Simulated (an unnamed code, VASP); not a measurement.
# One calculation of AlRu, two programs

```
CELL_PARAMETERS angstrom
3.00430 0.00000 0.00000
0.00000 3.00430 0.00000
0.00000 0.00000 3.00430
ATOMIC_POSITIONS crystal
Al 0.00000 0.00000 0.00000
Ru 0.50000 0.50000 0.50000
```

Change from the starting cell: the structure that the rattled cell fell into.

Alike in both runs: task relaxation of cell and atoms; functional PBE; k mesh 18 × 18 × 18; occupations gaussian, width 0.1 eV; no spin polarisation.

|  | VASP | unnamed code |
| --- | --- | --- |
| version | VASP 6.6.1 | unnamed code |
| potentials or method | VASP PAW PBE potentials, release 64 (Al, Ru_pv) | scalar-relativistic, plane waves, PAW |
| plane-wave cutoff (eV) | 600 | 420 |
| valence electrons in the cell | 17 | 19 |

VASP gave:

| Property | Result |
| --- | --- |
| gap on the k mesh at the Fermi level, each at its own relaxed structure (eV) | none |
| relaxed volume (Å³/atom) | 13.55 |
| relaxed length of the cell vector where the two differ most in proportion (Å) | 3.003 |

What did the unnamed code give for the same quantities?

gap on the k mesh at the Fermi level, each at its own relaxed structure (eV): none; relaxed volume (Å³/atom): 13.55; relaxed length of the cell vector where the two differ most in proportion (Å): 3.004.

A gap of «none» marks a metal or a gap that the smearing closes. VASP's potentials hold 17 valence electrons a cell and the unnamed code's 19, so a difference there can come from the potentials and not from the codes.

How long it took:

|  | VASP | unnamed code |
| --- | --- | --- |
| wall time | not given | 29 s |
| run on | 1 core | 1 thread |
| processor | Intel Xeon 6975P-C (Granite Rapids) | Intel Xeon at 2.5 GHz (Skylake/Cascade Lake) |
| launch command | `mpirun -np 1 vasp_std > vasp.out` | `dft run input.yaml --threads 1 --pin off --max-ram 2560MiB --backend cpu --events-out ev --progress --plain --runs-dir out` |

Each time is that of a single run on a shared host, so it is rough. The unnamed code's time covers its whole relaxation, of 3 steps. The unnamed code was a development build.
